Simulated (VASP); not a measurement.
Here is a VASP 6.6.1 calculation.

File INCAR:

```
SYSTEM = GaP
ALGO = Normal
EDIFF = 1E-6
ENCUT = 500
GGA = PS
GGA_COMPAT = .False.
ISIF = 2
ISMEAR = 0
LASPH = .True.
LCHARG = .False.
LREAL = .False.
LWAVE = .False.
NBANDS = 16
NELM = 120
PREC = Accurate
SIGMA = 0.01
```

Contents of KPOINTS:

```
k-points
0
Gamma
  4 4 4
  0 0 0
```

POSCAR

```
GaP
1.0
    0.0213735703      2.7134061777      2.6920326074
    2.7134061777      0.0213735703      2.6920326074
    2.7347797480      2.7347797480      0.0000000000
Ga P
1 1
Direct
    0.0011817823      0.0011817823     -0.0011817823
    0.2488182177      0.2488182177      0.2511817823
```

Potentials or basis: VASP PAW PBE potentials, release 64 (Ga_d, P).

Run with:

```console
$ cat potpaw_PBE.64/Ga_d/POTCAR potpaw_PBE.64/P/POTCAR > POTCAR
$ mpirun -np 1 vasp_std > vasp.out
```

Question: What does it give for the largest force?

Answer: 0.008 eV/Å.

Question: Predict the pressure.

Answer: 1.6 GPa.

Question: Estimate the band gap on the k mesh.

Answer: 1.29 eV, indirect (least direct gap 1.85 eV).

Stress tensor (GPa, compression positive):
```
 1.45 -1.05  0.00
-1.05  1.45  0.00
 0.00  0.00  2.02
```

Caveat: the k points lie up to 0.51 Å⁻¹ apart; the PAW data sets were made with another functional, which shifts forces and pressure a little. A k mesh can miss the band edges.

Cost: the PBEsol single point behind this (2 atoms in its input) took 13 s of wall time on one MPI rank of Intel Xeon Platinum 8488C (Sapphire Rapids). The host was shared with other jobs, which can slow a run.
